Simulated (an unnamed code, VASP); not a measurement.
## One calculation of Ga2Sb2CO, two programs

File INCAR:

```
PREC = Accurate ; ENCUT = 520
EDIFF = 1E-6 ; ISMEAR = 0
SIGMA = 0.1 ; LREAL = False
LASPH = True ; NELM = 100
ALGO = Normal ; ISIF = 2
LWAVE = False ; LCHARG = False
LDIPOL = True ; IDIPOL = 3
DIPOL = 0.5 0.5 0.348 ; GGA = PE
IVDW = 12 ; NBANDS = 32
```

KPOINTS

```
regular mesh
0
Gamma
  6 6 1
```

POSCAR

```
Ga2Sb2CO
1.0
    4.3343814647      0.0000000000      0.0000000000
   -2.1671907324      3.7536844581      0.0000000000
    0.0000000000      0.0000000000     23.6197422994
Sb Ga O C
2 2 1 1
Direct
    0.0000000000      0.0000000000      0.1693498578
    0.3333333333      0.6666666667      0.3259656336
    0.3333333333      0.6666666667      0.2068080104
    0.6666666667      0.3333333333      0.3585874135
    1.1111111111      0.4444444444      0.4898335533
    1.1111111111      0.4444444444      0.5385216375
```

Input for the unnamed code:

```yaml
crystal:
  lattice:
    - [4.3343814647, 0.0, 0.0]
    - [-2.1671907324, 3.7536844581, 0.0]
    - [0.0, 0.0, 23.6197422994]
  atoms:
    - { symbol: Sb, position: [0.0, 0.0, 0.1693498578] }
    - { symbol: Ga, position: [0.3333333333, 0.6666666667, 0.2068080104] }
    - { symbol: Sb, position: [0.3333333333, 0.6666666667, 0.3259656336] }
    - { symbol: Ga, position: [0.6666666667, 0.3333333333, 0.3585874135] }
    - { symbol: O, position: [1.1111111111, 0.4444444444, 0.4898335533] }
    - { symbol: C, position: [1.1111111111, 0.4444444444, 0.5385216375] }
basis:
  ecutwfc: 420
kpoints:
  mp_grid: { grid: [6, 6, 1] }
hamiltonian:
  xc: pbe
  pseudopotentials: { kind: paw, paw: { folder: soft_1 } }
  dispersion: d3bj
scf:
  occupations: { method: gaussian, width: 0.1 }
output:
  forces: true
  eigenvalues: true
efield:
  axis: 3
  dipole_correction: true
  ramp_width: 0.04
```

Alike in both runs: task single point; functional PBE; dispersion D3(BJ); k mesh 6 × 6 × 1; occupations gaussian, width 0.1 eV; no spin polarisation.

|  | VASP | unnamed code |
| --- | --- | --- |
| version | VASP 6.6.1 | unnamed code |
| potentials or method | VASP PAW PBE potentials, release 64 (Sb, Ga_d, O, C) | scalar-relativistic, plane waves, PAW |
| plane-wave cutoff (eV) | 520 | 420 |
| valence electrons in the cell | 46 | 66 |

```tsv
	VASP	unnamed code	unnamed code less VASP
gap on the k mesh at the Fermi level (eV)	0.03	0.02	-0.004
least direct gap on the mesh (eV)	0.16	0.16	+0.004
rms of the force components (eV/Å)	0.230	0.499	+0.2691
```

One of these differences is far larger than is usual between the two programs; its cause wasn't traced. VASP's potentials hold 46 valence electrons a cell and the unnamed code's 66, so a difference there can come from the potentials and not from the codes.

Neither program's run includes spin-orbit coupling. Noted on VASP's run: the standard files for N, O and F lose accuracy on very short bonds.

Time and hardware:

- unnamed code: 36 s of wall time on 1 thread of an Arm Neoverse V1, started by `dft run input.yaml --threads 1 --pin off --max-ram 3072MiB --backend cpu --events-out ev --progress --plain --runs-dir out`.

Each time is that of a single run on a shared host, so it is rough. A time includes anything else that the run computed. The unnamed code was a development build.
